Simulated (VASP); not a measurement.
AlP: single point with PBEsol

The system is AlP.

```xyz
2
Lattice="0.0000 2.5890 2.5890 2.5890 0.0000 2.5890 2.5890 2.5890 0.0000" Properties=species:S:1:pos:R:3 pbc="T T T"
Al    0.0000    0.0000    0.0000
P     3.8836    3.8836    3.8836
```

```
Program             : VASP 6.6.1
Task                : single point
Functional          : PBEsol
Potentials or basis : VASP PAW PBE potentials, release 64 (Al, P)
Cutoff              : 500 eV
k mesh              : 10 × 10 × 10
Occupations         : gaussian, width 0.01 eV
Spin                : no spin polarisation
```

The pressure is 20.1 GPa and the band gap on the k mesh is 1.08 eV (least direct gap 3.55 eV).

Levels at points of the mesh, in eV from the valence-band top:
```
           k point  band 2  band 3  band 4  band 5  band 6  band 7
(0.00, 0.00, 0.00)    0.00    0.00    0.00    4.58    4.72    4.72
(0.50, 0.00, 0.00)   -6.36   -0.86   -0.86    3.33    4.75    4.75
(0.50, 0.50, 0.00)   -5.93   -2.47   -2.47    1.08    2.27   12.30
```

Wall time 14 s on 1 thread of Intel(R) Xeon(R) Platinum 8488C (Sapphire Rapids), with other jobs on the host, peak memory 0.15 GiB.

Caveat: the cell stands under pressure; the PAW data sets were made with another functional, which shifts forces and pressure a little. A k mesh can miss the band edges.
